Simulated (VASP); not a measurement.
# CrCuO2: single point with PBE

CrCuO2:

```xyz
4
Lattice="1.3632 0.7871 6.1316 -1.3632 0.7871 6.1316 0.0000 -1.5741 6.1316" Properties=species:S:1:pos:R:3 pbc="T T T"
Cr    0.0000    0.0000    9.1974
Cu    0.0000    0.0000    0.0000
O     0.0000    0.0000    1.8904
O     0.0000    0.0000   16.5044
```

```json
{
  "Program": "VASP 6.6.1",
  "Task": "single point",
  "Functional": "PBE",
  "Potentials or basis": "VASP PAW PBE potentials, release 64 (Cr_pv, Cu, O)",
  "Cutoff": "520 eV",
  "k mesh": "14 × 14 × 14",
  "Occupations": "gaussian, width 0.05 eV",
  "Spin": "no spin polarisation",
  "Dipole correction": "no",
  "k mesh for the DOS": "21 × 21 × 21",
  "Occupations for the DOS": "tetrahedron",
  "Further INCAR settings": "ALGO = Normal; EDIFF = 1e-06; NBANDS = 26"
}
```

```json
{
  "Valence electrons inside the program's atomic spheres": "Cr 10.94; Cu 9.94; O 5.03"
}
```

Levels at points of the mesh, in eV from the Fermi level:
```tsv
k point	band 15	band 16	band 17	band 18	band 19	band 20
(0.00, 0.00, 0.00)	-2.19	-2.19	-1.43	-0.58	-0.58	2.04
```

It took 64 min on 1 thread of Oxide Virtual Turin-like Processor, with other jobs on the host, peak memory 1 GiB.

Caveat: an odd number of electrons without spin polarisation forces a metal; a magnetic or distorted state may lie lower; the run has no spin polarisation; semilocal functionals often make such compounds metallic where correlation or magnetic order opens a gap, which also shifts bond lengths. Spin polarisation is off, so any magnetic state and its effect on volume and gap are missing.
